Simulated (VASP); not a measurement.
# MnAlC4N4 (P-43m) in VASP: further runs

MnAlC4N4 is run at these levels: PBE; tasks: single point.

Everything below comes from runs of VASP 6.6.1. Logs are shortened: lines on timing, memory, paths and dates and some standing lists are left out, and cuts for length are marked.

**1. The cell of the first run**

It takes space group P-43m (No. 215, cubic). The conventional cell has a = 5.769 Å, b = 5.769 Å, c = 5.769 Å, α = 90.00°, β = 90.00°, γ = 90.00°. Mn (site symmetry -43m) has 4 C at 1.97 Å within 2.6 Å. Within 2.4 Å of Al (site symmetry -43m) lie 4 N at 1.84 Å. Within 1.6 Å of C (site symmetry 3m) lie 1 N at 1.18 Å. Within 1.6 Å of N (site symmetry 3m) lie 1 C at 1.18 Å.

**2. Single point, PBE, collinear spin, ferromagnetic start**

File INCAR:

```
SYSTEM = MnAlC4N4
ALGO     = Normal         ! electronic algorithm
EDIFF    = 1E-6           ! SCF threshold, eV
ENCUT    = 520            ! plane-wave cutoff, eV
GGA      = PE             ! functional
ISIF     = 2              ! what is computed and relaxed
ISMEAR   = 0              ! smearing method
ISPIN    = 2              ! spin polarisation
LASPH    = .True.         ! aspherical terms in the spheres
LCHARG   = .False.        ! write CHGCAR
LMAXMIX  = 4              ! l up to which the mixer works
LORBIT   = 11             ! projections on sites
LREAL    = .False.        ! projectors in reciprocal space
LWAVE    = .False.        ! write WAVECAR
MAGMOM   = 4 0 0 0 0 0 0 0 0 0 ! initial moments
NBANDS   = 41             ! bands
NELM     = 150            ! most SCF steps
PREC     = Accurate       ! precision mode
SIGMA    = 0.1            ! smearing width, eV
```

File KPOINTS:

```
k-points
0
Gamma
  4 4 4
  0 0 0
```

File POSCAR:

```
MnAlC4N4
1.0
    5.7688066897      0.0000000000      0.0000000000
    0.0000000000      5.7688066897      0.0000000000
    0.0000000000      0.0000000000      5.7688066897
Mn Al C N
1 1 4 4
Direct
    0.0000000000      0.0000000000      0.0000000000
    0.5000000000      0.5000000000      0.5000000000
    0.1974423895      0.1974423895      0.1974423895
    0.1974423895      0.8025576105      0.8025576105
    0.8025576105      0.1974423895      0.8025576105
    0.8025576105      0.8025576105      0.1974423895
    0.3155818754      0.3155818754      0.3155818754
    0.3155818754      0.6844181246      0.6844181246
    0.6844181246      0.3155818754      0.6844181246
    0.6844181246      0.6844181246      0.3155818754
```

Potentials or basis: VASP PAW PBE potentials, release 64 (Mn_pv, Al, C, N).

On the command line:

```
> cat potpaw_PBE.64/Mn_pv/POTCAR potpaw_PBE.64/Al/POTCAR potpaw_PBE.64/C/POTCAR potpaw_PBE.64/N/POTCAR > POTCAR
> mpirun -np 1 vasp_std > vasp.out
```

OUTCAR:

```text
SYSTEM = MnAlC4N4
   EDIFF = 1E-6
   ENCUT = 520
   GGA = PE
   ISIF = 2
   ISMEAR = 0
   ISPIN = 2
   LASPH = .True.
   LORBIT = 11
   LREAL = .False.
   NELM = 150
   PREC = Accurate

 ion  position               nearest neighbor table
   1  0.000  0.000  0.000-   3 1.97   4 1.97   5 1.97   6 1.97
   2  0.500  0.500  0.500-   7 1.84   8 1.84   9 1.84  10 1.84
   3  0.197  0.197  0.197-   7 1.18   1 1.97
   4  0.197  0.803  0.803-   8 1.18   1 1.97
   5  0.803  0.197  0.803-   9 1.18   1 1.97
   6  0.803  0.803  0.197-  10 1.18   1 1.97
   7  0.316  0.316  0.316-   3 1.18   2 1.84
   8  0.316  0.684  0.684-   4 1.18   2 1.84
   9  0.684  0.316  0.684-   5 1.18   2 1.84
  10  0.684  0.684  0.316-   6 1.18   2 1.84

  LATTYP: Found a simple cubic cell.
 ALAT       =     5.7688066897

  Lattice vectors:

 A1 = (   5.7688066897,   0.0000000000,   0.0000000000)
 A2 = (   0.0000000000,   5.7688066897,   0.0000000000)
 A3 = (   0.0000000000,   0.0000000000,   5.7688066897)

Analysis of symmetry for initial positions (statically):
=====================================================================
 Subroutine PRICEL returns:
 Original cell was already a primitive cell.

 Routine SETGRP: Setting up the symmetry group for a
 simple cubic supercell.

 Subroutine GETGRP returns: Found 24 space group operations
 (whereof 24 operations were pure point group operations)
 out of a pool of 48 trial point group operations.

The static configuration has the point symmetry T_d .

Analysis of symmetry for dynamics (positions and initial velocities):
=====================================================================
 Subroutine PRICEL returns:
 Original cell was already a primitive cell.

 Routine SETGRP: Setting up the symmetry group for a
 simple cubic supercell.

 Subroutine GETGRP returns: Found 24 space group operations
 (whereof 24 operations were pure point group operations)
 out of a pool of 48 trial point group operations.

The dynamic configuration has the point symmetry T_d .

Analysis of structural, dynamic, and magnetic symmetry:
=====================================================================
 Subroutine PRICEL returns:
 Original cell was already a primitive cell.

 Routine SETGRP: Setting up the symmetry group for a
 simple cubic supercell.

 Subroutine GETGRP returns: Found 24 space group operations
 (whereof 24 operations were pure point group operations)
[... 151 lines left out ...]

 E-fermi :   0.7587     XC(G=0):  -7.3451

 val. band max:        0.7551838745   @ k =   0.5000   0.2500   0.2500
 cond. band min:       0.7680224017   @ k =   0.5000   0.2500   0.2500
 fundamental gap:      0.0128385273
 Fermi energy:         0.7587198972

 spin component 1

 k-point     1 :       0.0000    0.0000    0.0000
  band No.  band energies     occupation
      1     -48.7887      1.00000
      2     -48.7887      1.00000
      3     -48.7887      1.00000
      4     -18.3739      1.00000
      5     -18.1300      1.00000
      6     -18.1300      1.00000
[... 399 lines left out ...]
     37       6.7922      0.00000
     38       6.7922      0.00000
 Fermi energy:         0.7587198972

 spin component 2

 k-point     1 :       0.0000    0.0000    0.0000
  band No.  band energies     occupation
      1     -45.5697      1.00000
      2     -45.5697      1.00000
      3     -45.5696      1.00000
      4     -18.2872      1.00000
      5     -18.0461      1.00000
      6     -18.0461      1.00000
[... 399 lines left out ...]
     37       7.0221      0.00000
     38       7.0221      0.00000
 [bands above 38 left out]

------------------------ aborting loop because EDIFF is reached ----------------------------------------

  FORCE on cell =-STRESS in cart. coord.  units (eV):
  Direction    XX          YY          ZZ          XY          YZ          ZX
  --------------------------------------------------------------------------------------
  -------------------------------------------------------------------------------------
  Total        0.3173448      0.3173448      0.3173448     -0.0000000     -0.0000000      0.0000000
  in kB        2.6484027      2.6484027      2.6484027     -0.0000000     -0.0000000      0.0000000
  external PRESSURE =       2.6484027 kB  Pullay stress =       0.0000000 kB

 VOLUME and BASIS-vectors are now :
 -----------------------------------------------------------------------------
  energy-cutoff  :      520.00
  volume of cell :      191.98
      direct lattice vectors                 reciprocal lattice vectors
     5.768806690  0.000000000  0.000000000     0.173346076  0.000000000  0.000000000
     0.000000000  5.768806690  0.000000000     0.000000000  0.173346076  0.000000000
     0.000000000  0.000000000  5.768806690     0.000000000  0.000000000  0.173346076

 POSITION                                       TOTAL-FORCE (eV/Angst)
 -----------------------------------------------------------------------------------
      0.00000      0.00000      0.00000         0.000000     -0.000000     -0.000000
      2.88440      2.88440      2.88440         0.000000     -0.000000     -0.000000
      1.13901      1.13901      1.13901        -0.140872     -0.140872     -0.140872
      1.13901      4.62980      4.62980        -0.140872      0.140872      0.140872
      4.62980      1.13901      4.62980         0.140872     -0.140872      0.140872
      4.62980      4.62980      1.13901         0.140872      0.140872     -0.140872
      1.82053      1.82053      1.82053         0.197761      0.197761      0.197761
      1.82053      3.94828      3.94828         0.197761     -0.197761     -0.197761
      3.94828      1.82053      3.94828        -0.197761      0.197761     -0.197761
      3.94828      3.94828      1.82053        -0.197761     -0.197761      0.197761
 -----------------------------------------------------------------------------------
    total drift:                               -0.000000     -0.000000     -0.000000

  FREE ENERGIE OF THE ION-ELECTRON SYSTEM (eV)
  ---------------------------------------------------
  free  energy   TOTEN  =       -81.9709048672 eV

  energy  without entropy=      -81.9301985132  energy(sigma->0) =      -81.95055169

 total charge

# of ion       s       p       d       tot
------------------------------------------
    1        0.339   6.406   5.031  11.775
    2        0.334   0.424   0.000   0.758
    3        0.966   1.576   0.000   2.542
    4        0.966   1.576   0.000   2.542
    5        0.966   1.576   0.000   2.542
    6        0.966   1.576   0.000   2.542
    7        1.287   2.677   0.000   3.964
    8        1.287   2.677   0.000   3.964
    9        1.287   2.677   0.000   3.964
   10        1.287   2.677   0.000   3.964
--------------------------------------------------
tot          9.686  23.840   5.031  38.558

 magnetization (x)

# of ion       s       p       d       tot
------------------------------------------
    1        0.019   0.114   2.952   3.085
    2       -0.001  -0.000   0.000  -0.001
    3       -0.004  -0.019   0.000  -0.023
    4       -0.004  -0.019   0.000  -0.023
    5       -0.004  -0.019   0.000  -0.023
    6       -0.004  -0.019   0.000  -0.023
    7        0.004   0.071   0.000   0.074
    8        0.004   0.071   0.000   0.074
    9        0.004   0.071   0.000   0.074
   10        0.004   0.071   0.000   0.074
--------------------------------------------------
tot          0.017   0.321   2.952   3.290
```

stdout:

```text
POSCAR found type information on POSCAR MnAlC N
 POSCAR found :  4 types and      10 ions
 scaLAPACK will be used
 LDA part: xc-table for (Slater+PW92), standard interpolation
 POSCAR, INCAR and KPOINTS ok, starting setup
 FFT: planning ... GRIDC
 FFT: planning ... GRID_SOFT
 FFT: planning ... GRID
 WAVECAR not read
 entering main loop
```

Wall time 3 min (1 thread of Intel Xeon Platinum 8259CL at 2.50GHz (Skylake/Cascade Lake), shared host); peak memory 0.47 GiB.

Results:

```yaml
Free_energy: -81.9709 eV
Pressure: 0.3 GPa
Largest_force: 0.343 eV/Å
Band_gap_on_the_k_mesh: zero (filled and empty bands overlap)
Net_moment: 4.00 μB per cell
Site_moments: Mn +3.08; Al -0.00; C -0.02; N +0.07 μB
Valence_electrons_inside_the_program's_atomic_spheres: Mn 11.78; Al 0.76; C 2.54; N 3.96
```

Forces on the atoms (eV/Å):
```
Mn   0.000  0.000  0.000
Al   0.000  0.000  0.000
C   -0.141 -0.141 -0.141
C   -0.141  0.141  0.141
C    0.141 -0.141  0.141
C    0.141  0.141 -0.141
N    0.198  0.198  0.198
N    0.198 -0.198 -0.198
N   -0.198  0.198 -0.198
N   -0.198 -0.198  0.198
```

Levels at points of the mesh, in eV from the Fermi level:
Spin up:
| k point | band 26 | band 27 | band 28 | band 29 | band 30 | band 31 |
| --- | --- | --- | --- | --- | --- | --- |
| (0.00, 0.00, 0.00) | -1.33 | -1.33 | -1.33 | 2.47 | 2.47 | 2.47 |
| (0.50, 0.00, 0.00) | -1.21 | -1.01 | -1.01 | 2.34 | 2.34 | 2.73 |
| (0.50, 0.50, 0.00) | -1.13 | -0.97 | -0.97 | 2.60 | 2.66 | 2.66 |
| (0.50, 0.50, 0.50) | -1.17 | -1.17 | -1.17 | 2.78 | 2.78 | 2.78 |
Spin down:
```tsv
k point	band 20	band 21	band 22	band 23	band 24	band 25	band 26	band 27	band 28	band 29
(0.00, 0.00, 0.00)	-4.86	-4.68	-4.68	-4.68	-0.05	-0.05	0.39	0.39	0.39	3.67
(0.50, 0.00, 0.00)	-4.82	-4.82	-4.71	-4.71	-0.11	0.21	0.65	0.91	0.91	2.82
(0.50, 0.50, 0.00)	-4.88	-4.75	-4.75	-4.70	-0.13	0.20	0.83	1.05	1.05	2.86
(0.50, 0.50, 0.50)	-5.00	-4.53	-4.53	-4.53	-0.04	-0.04	0.73	0.73	0.73	3.74
```

Caveat: a cell with one magnetic atom can't hold antiferromagnetic order, which such compounds often take.

**3. Single point, PBE, collinear spin, ferromagnetic start**

This run uses another cell than the first one, of 20.07 Å³/atom.

File INCAR:

```
  PREC = Accurate
  ENCUT = 520
  EDIFF = 1E-6
  ISMEAR = 0
  SIGMA = 0.1
  LREAL = F
  LASPH = T
  NELM = 150
  ALGO = Normal
  ISIF = 2
  LWAVE = F
  LCHARG = T
  ISPIN = 2
  MAGMOM = 4 0 0 0 0 0 0 0 0 0
  LORBIT = 11
  LMAXMIX = 4
  GGA = PE
  LELF = T
  LVHAR = T
  NBANDS = 41
```

File KPOINTS:

```
Automatic mesh
0
Gamma
  4 4 4
```

File POSCAR:

```
MnAlC4N4
1.0
    5.8549090800      0.0000000000      0.0000000000
    0.0000000000      5.8549090800      0.0000000000
    0.0000000000      0.0000000000      5.8549090800
Mn Al C N
1 1 4 4
Direct
    0.0000000000      0.0000000000      0.0000000000
    0.5000000000      0.5000000000      0.5000000000
    0.1911054100      0.1911054100      0.1911054100
    0.1911054100      0.8088945900      0.8088945900
    0.8088945900      0.1911054100      0.8088945900
    0.8088945900      0.8088945900      0.1911054100
    0.3064786500      0.3064786500      0.3064786500
    0.3064786500      0.6935213500      0.6935213500
    0.6935213500      0.3064786500      0.6935213500
    0.6935213500      0.6935213500      0.3064786500
```

Potentials or basis: VASP PAW PBE potentials, release 64 (Mn_pv, Al, C, N).

On the command line:

```
> cat potpaw_PBE.64/Mn_pv/POTCAR potpaw_PBE.64/Al/POTCAR potpaw_PBE.64/C/POTCAR potpaw_PBE.64/N/POTCAR > POTCAR
> mpirun -np 1 vasp_std > vasp.out
```

OUTCAR:

```text
PREC = Accurate
   ENCUT = 520
   EDIFF = 1E-6
   ISMEAR = 0
   LREAL = F
   LASPH = T
   NELM = 150
   ISIF = 2
   ISPIN = 2
   LORBIT = 11
   GGA = PE

 ion  position               nearest neighbor table
   1  0.000  0.000  0.000-   3 1.94   4 1.94   5 1.94   6 1.94
   2  0.500  0.500  0.500-   7 1.96   8 1.96   9 1.96  10 1.96
   3  0.191  0.191  0.191-   7 1.17   1 1.94
   4  0.191  0.809  0.809-   8 1.17   1 1.94
   5  0.809  0.191  0.809-   9 1.17   1 1.94
   6  0.809  0.809  0.191-  10 1.17   1 1.94
   7  0.306  0.306  0.306-   3 1.17   2 1.96
   8  0.306  0.694  0.694-   4 1.17   2 1.96
   9  0.694  0.306  0.694-   5 1.17   2 1.96
  10  0.694  0.694  0.306-   6 1.17   2 1.96

  LATTYP: Found a simple cubic cell.
 ALAT       =     5.8549090800
[... 1059 lines left out ...]
      4.06050      1.79440      4.06050        -1.936043      1.936043     -1.936043
      4.06050      4.06050      1.79440        -1.936043     -1.936043      1.936043
 -----------------------------------------------------------------------------------
    total drift:                               -0.000000     -0.000000      0.000000

  FREE ENERGIE OF THE ION-ELECTRON SYSTEM (eV)
  ---------------------------------------------------
  free  energy   TOTEN  =       -81.4009597716 eV

  energy  without entropy=      -81.3578769674  energy(sigma->0) =      -81.37941837

 total charge

# of ion       s       p       d       tot
------------------------------------------
    1        0.361   6.445   5.061  11.867
    2        0.299   0.330   0.000   0.629
    3        0.971   1.600   0.000   2.571
    4        0.971   1.600   0.000   2.571
    5        0.971   1.600   0.000   2.571
    6        0.971   1.600   0.000   2.571
    7        1.282   2.659   0.000   3.941
    8        1.282   2.659   0.000   3.941
    9        1.282   2.659   0.000   3.941
   10        1.282   2.659   0.000   3.941
--------------------------------------------------
tot          9.670  23.814   5.061  38.545

 magnetization (x)

# of ion       s       p       d       tot
------------------------------------------
    1        0.018   0.125   2.846   2.988
    2       -0.000   0.000   0.000   0.000
    3       -0.004  -0.018   0.000  -0.022
    4       -0.004  -0.018   0.000  -0.022
    5       -0.004  -0.018   0.000  -0.022
    6       -0.004  -0.018   0.000  -0.022
    7        0.005   0.079   0.000   0.084
    8        0.005   0.079   0.000   0.084
    9        0.005   0.079   0.000   0.084
   10        0.005   0.079   0.000   0.084
--------------------------------------------------
tot          0.020   0.369   2.846   3.234
```

stdout:

```text
POSCAR found type information on POSCAR MnAlC N
 POSCAR found :  4 types and      10 ions
 scaLAPACK will be used
 LDA part: xc-table for (Slater+PW92), standard interpolation
 POSCAR, INCAR and KPOINTS ok, starting setup
 FFT: planning ... GRIDC
 FFT: planning ... GRID_SOFT
 FFT: planning ... GRID
 WAVECAR not read
 entering main loop
```

It took 3.2 min on 1 thread of Intel Xeon Platinum 8259CL at 2.50GHz (Skylake/Cascade Lake), shared host; peak memory 0.48 GiB.

Results:

* Free energy: -81.4010 eV
* Pressure: -1.2 GPa
* Largest force: 3.353 eV/Å
* Band gap on the k mesh: zero (filled and empty bands overlap)
* Net moment: 4.00 μB per cell
* Site moments: Mn +2.99; Al +0.00; C -0.02; N +0.08 μB
* Valence electrons inside the program's atomic spheres: Mn 11.87; Al 0.63; C 2.57; N 3.94

Forces on the atoms (eV/Å):
```
Mn   0.000  0.000  0.000
Al   0.000  0.000  0.000
C   -0.613 -0.613 -0.613
C   -0.613  0.613  0.613
C    0.613 -0.613  0.613
C    0.613  0.613 -0.613
N    1.936  1.936  1.936
N    1.936 -1.936 -1.936
N   -1.936  1.936 -1.936
N   -1.936 -1.936  1.936
```

Caveat: a cell with one magnetic atom can't hold antiferromagnetic order, which such compounds often take; forces of over 1 eV/Å act on the atoms, so gaps and moduli don't describe the material at rest.
